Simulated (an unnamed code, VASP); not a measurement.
# Ir in VASP and in the unnamed code

```xyz
1
Lattice="-0.1048 1.8006 1.8006 1.8006 -0.1048 1.8006 1.9054 1.9054 -0.2096" Properties=species:S:1:pos:R:3 pbc="T T T"
Ir    0.0000    0.0000    0.0000
```

Change from the starting cell: engineering shear strain xz -0.1100, engineering shear strain yz -0.1100.

Alike in both runs: task single point; functional LDA; k mesh 20 × 20 × 20; occupations gaussian, width 0.15 eV; no spin polarisation.

|  | VASP | unnamed code |
| --- | --- | --- |
| version | VASP 6.6.1 | unnamed code |
| potentials or method | VASP PAW LDA potentials, release 64 (Ir_sv_GW) | scalar-relativistic, plane waves, PAW |
| plane-wave cutoff (eV) | 560 | 420 |
| valence electrons in the cell | 17 | 17 |

The unnamed code gave:

- gap on the k mesh at the Fermi level (eV): none
- pressure (GPa): 13.1
- traceless stress, the component that is largest in VASP (GPa): 30.61

Which values does VASP return?

gap on the k mesh at the Fermi level (eV): none; pressure (GPa): 12.8; traceless stress, the component that is largest in VASP (GPa): 30.72.

LDA's correlation is that of Perdew and Zunger in VASP and of Perdew and Wang (1992) in the unnamed code. A gap of «none» marks a metal or a gap that the smearing closes.

Neither program's run includes spin-orbit coupling.

Time and hardware:

- unnamed code: 24 s of wall time on 1 thread of an AMD EPYC 7R43 (Zen 3), started by `dft run input.yaml --threads 1 --pin off --max-ram 2048MiB --backend cpu --events-out ev --progress --plain --runs-dir out`.

Each run was timed once on a host shared with other jobs, which can slow it. A run may also have computed things that aren't shown. The unnamed code was a development build.
